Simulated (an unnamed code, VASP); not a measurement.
## Two plane-wave programs on Ca3SiS

```
CELL_PARAMETERS angstrom
-5.49207 -0.00087 0.12881
0.12959 0.00098 -5.30494
-0.00097 -10.38424 0.00126
ATOMIC_POSITIONS crystal
Ca 0.57466 0.51426 0.00002
Ca 0.57626 0.51461 0.50000
Ca 0.00113 0.43404 0.75048
Ca 0.00126 0.43381 0.24953
Ca 0.54656 0.99865 0.74976
Ca 0.54663 0.99860 0.25036
Si 0.88916 0.05383 0.49993
Si 0.88882 0.05370 0.99992
S 0.48772 0.49925 0.74993
S 0.48780 0.49923 0.25007
```

Change from the starting cell: cell x2, atoms moved at random (sigma 0.15 Å) and cell strained at random (1.5 %), then relaxed without symmetry.

Alike in both runs: functional PBE; k mesh 4 × 4 × 2; occupations gaussian, width 0.2 eV; no spin polarisation.

The unnamed code relaxed the structure, and its values are those at the end. VASP's run is a single point on that final structure, the one shown.

|  | VASP | unnamed code |
| --- | --- | --- |
| version | VASP 6.6.1 | unnamed code |
| potentials or method | VASP PAW PBE potentials, release 64 (Ca_sv, Si, S) | scalar-relativistic, plane waves, PAW |
| plane-wave cutoff (eV) | 520 | 420 |
| valence electrons in the cell | 80 | 80 |

|  | VASP | unnamed code | unnamed code less VASP |
| --- | --- | --- | --- |
| gap on the k mesh at the Fermi level (eV) | 0.64 | 0.64 | -0.001 |
| least direct gap on the mesh (eV) | 0.97 | 0.97 | -0.001 |
| pressure (GPa) | 0.1 | 0.0 | -0.10 |
| rms of the force components (eV/Å) | 0.003 | 0.003 | -0.0009 |

Time and hardware:

- unnamed code: 140 s of wall time on 1 thread of an Intel Xeon Platinum 8375C (Ice Lake), started by `dft run input.yaml --threads 1 --pin off --max-ram 2560MiB --backend cpu --events-out ev --progress --plain --runs-dir out`.

Each run was timed once on a shared host, so it is rough. The unnamed code's time covers its whole relaxation, of 9 steps. The unnamed code was a development build. These times show the scale of the cost.
